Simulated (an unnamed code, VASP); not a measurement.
CoTe in VASP and in the unnamed code

File INCAR:

```
  PREC = Accurate
  ENCUT = 520
  EDIFF = 1E-6
  ISMEAR = -1
  SIGMA = 0.1
  LREAL = F
  LASPH = T
  NELM = 200
  ALGO = Normal
  ISIF = 2
  LWAVE = F
  LCHARG = F
  ISPIN = 2
  MAGMOM = 3 0
  LORBIT = 11
  LMAXMIX = 4
  GGA = PE
  NBANDS = 18
  GGA_COMPAT = F
```

The input KPOINTS:

```
Automatic mesh
0
Gamma
  1 1 1
```

Contents of POSCAR:

```
CoTe
1.0
   11.0000000000      0.0000000000      0.0000000000
    0.0000000000     11.0000000000      0.0000000000
    0.0000000000      0.0000000000     11.0000000000
Co Te
1 1
Direct
    0.4989042483      0.4918756075      0.3848523318
    0.4989042483      0.4918756075      0.6030341500
```

Input for the unnamed code:

```yaml
crystal:
  lattice:
    - [11.0, 0, 0]
    - [0, 11.0, 0]
    - [0, 0, 11.0]
  atoms:
    - { symbol: Co, position: [0.4989042482823, 0.4918756074839, 0.3848523318051], spin: 3.0 }
    - { symbol: Te, position: [0.4989042482823, 0.4918756074839, 0.6030341499869] }
kpoints:
  mp_grid: { grid: [1, 1, 1], shift: [0, 0, 0] }
hamiltonian:
  xc: pbe
  pseudopotentials: { kind: paw, source: dft, level: accurate }
magnetization:
  spin_polarized: true
scf:
  occupations: { method: fermi_dirac }
```

Alike in both runs: task single point; functional PBE; k mesh 1 × 1 × 1; collinear spin.

```csv
,VASP,unnamed code
version,VASP 6.6.1,unnamed-code development build
potentials or method,"VASP PAW PBE potentials, release 64 (Co, Te), cutoff 520 eV",scalar-relativistic
occupations,"fermi-dirac, width 0.1 eV",fermi-dirac
```

```csv
,VASP,unnamed code,unnamed code less VASP
net moment per atom (μB),1.49,1.50,+0.009
size of the moment on the site where the two differ most (μB),0.34,0.22,-0.125
```

Site moments also hang on the region over which each program counts them.

Neither program's run includes spin-orbit coupling.
